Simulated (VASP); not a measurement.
## CdTe: single point with PBE

CdTe:

```
CELL_PARAMETERS angstrom
0.00000 3.27671 3.27671
3.27671 0.00000 3.27671
3.27671 3.27671 0.00000
ATOMIC_POSITIONS crystal
Cd 0.00000 0.00000 0.00000
Te 0.25000 0.25000 0.25000
```

This cell differs from its parent crystal: strained cell.

```yaml
Program: VASP 6.6.1
Task: single point
Functional: PBE
Potentials_or_basis: VASP PAW PBE potentials, release 64 (Cd, Te)
Cutoff: 500 eV
k_mesh: 8 × 8 × 8
Occupations: gaussian, width 0.02 eV
Spin: no spin polarisation
```

```json
{"Pressure": "1.2 GPa", "Band gap on the k mesh": "0.67 eV"}
```

Levels at points of the mesh, in eV from the valence-band top:
```
           k point  band 5  band 6  band 7  band 8  band 9  band 10  band 11  band 12  band 13  band 14
(0.00, 0.00, 0.00)   -7.94   -7.94    0.00    0.00    0.00     0.67     4.62     4.62     4.62     7.42
(0.50, 0.00, 0.00)   -7.93   -7.61   -4.24   -0.73   -0.73     1.79     5.20     5.20     7.05     8.53
(0.50, 0.50, 0.00)   -7.91   -7.49   -4.15   -1.75   -1.75     2.67     2.68     8.66     8.96     8.96
```

It took 21 s on 1 thread of Intel Xeon 8481C (shared host), peak memory 0.21 GiB.

Caveat: the cell differs from its parent crystal (strained cell); semilocal functionals underestimate gaps, and a narrow one can read as zero; spin-orbit coupling is left out, which moves the levels of the heavy elements.
